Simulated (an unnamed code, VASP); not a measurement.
## Two plane-wave programs on Zr2AlN3

```
Zr Al N
1.0
     3.09028    0.00000    0.00000
    -1.54514    2.67626    0.00000
     0.00000    0.00000   16.28816
Zr Al N
4 2 6
Cartesian
  0.0000 1.7842 1.3655
  0.0000 1.7842 6.7786
  1.5451 0.8921 9.5096
  1.5451 0.8921 14.9226
  0.0000 1.7842 12.2161
  1.5451 0.8921 4.0720
  0.0000 0.0000 0.0000
  0.0000 0.0000 5.3171
  0.0000 0.0000 10.9710
  0.0000 0.0000 2.8269
  0.0000 0.0000 8.1441
  0.0000 0.0000 13.4612
```

Alike in both runs: functional PBE; k mesh 6 × 6 × 1; occupations gaussian, width 0.1 eV; no spin polarisation.

The unnamed code relaxed the structure, and its values are those at the end. VASP's run is a single point on that final structure, the one shown.

|  | VASP | unnamed code |
| --- | --- | --- |
| version | VASP 6.6.1 | unnamed code |
| potentials or method | VASP PAW PBE potentials, release 64 (Zr_sv, Al, N) | scalar-relativistic, plane waves, PAW |
| plane-wave cutoff (eV) | 600 | 420 |
| valence electrons in the cell | 84 | 84 |

```tsv
	VASP	unnamed code	unnamed code less VASP
gap on the k mesh at the Fermi level (eV)	none	none	-
pressure (GPa)	-0.3	-0.4	-0.04
rms of the force components (eV/Å)	0.013	0.007	-0.0063
```

A gap of «none» marks a metal or a gap that the smearing closes.

The k mesh is coarse, so the values compare programs but aren't converged.

Run times:

- unnamed code: 78 s of wall time on 1 thread of an AMD EPYC (Zen 3), started by `dft run input.yaml --threads 1 --pin off --max-ram 2560MiB --backend cpu --events-out ev --progress --plain --runs-dir out`.

Each time is that of a single run on a shared host, so it is rough. The unnamed code's time covers its whole relaxation, of 7 steps. The unnamed code was a development build. These times show the scale of the cost.
